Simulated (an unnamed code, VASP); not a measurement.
**One calculation of SiW3, two programs**

File INCAR:

```
SYSTEM = SiW3
  PREC = Accurate
  ENCUT = 500
  EDIFF = 1E-6
  ISMEAR = -1
  SIGMA = 0.1
  LREAL = .False.
  LASPH = .True.
  NELM = 120
  ALGO = Normal
  ISIF = 2
  LWAVE = .False.
  LCHARG = .False.
  GGA = RP
  NBANDS = 31
  GGA_COMPAT = .False.
```

Contents of KPOINTS:

```
regular mesh
0
Gamma
  7 7 7
  0 0 0
```

The input POSCAR:

```
SiW3
1.0
   -2.6061750000      2.6061750000      2.6061750000
    2.6061750000     -2.6061750000      2.6061750000
    2.6061750000      2.6061750000     -2.6061750000
Si W
1 3
Direct
    0.0000000000      0.0000000000      0.0000000000
    0.5000000000      0.5000000000      0.0000000000
    0.5000000000      0.0000000000      0.5000000000
    0.0000000000      0.5000000000      0.5000000000
```

Input for the unnamed code:

```yaml
crystal:
  lattice:
    bravais: bcc
    a: 5.21235
  space_group: 229
  atoms:
    - { symbol: Si, position: [0.0, 0.0, 0.0] }
    - { symbol: W, position: [0.0, 0.0, 0.5] }
  reduce_to_primitive: true
basis:
  ecutwfc: 510.0
kpoints:
  mp_grid:
    grid: [7, 7, 7]
hamiltonian:
  xc: rpbe
  pseudopotentials:
    kind: paw
scf:
  occupations:
    method: fermi_dirac
output:
  stress: true
```

Alike in both runs: task single point; functional RPBE; k mesh 7 × 7 × 7; no spin polarisation.

```csv
,VASP,unnamed code
version,VASP 6.6.1,unnamed code
potentials or method,"VASP PAW PBE potentials, release 64 (Si, W_sv), cutoff 500 eV","plane waves, PAW"
occupations,"fermi-dirac, width 0.1 eV",fermi-dirac
valence electrons in the cell,46,46
```

The unnamed code gave:

- pressure (GPa): 2.1

Question: Estimate VASP's values.

Answer: Pressure (GPa): 2.3.

VASP's potentials were made for PBE, not for RPBE.

Neither program's run includes spin-orbit coupling.
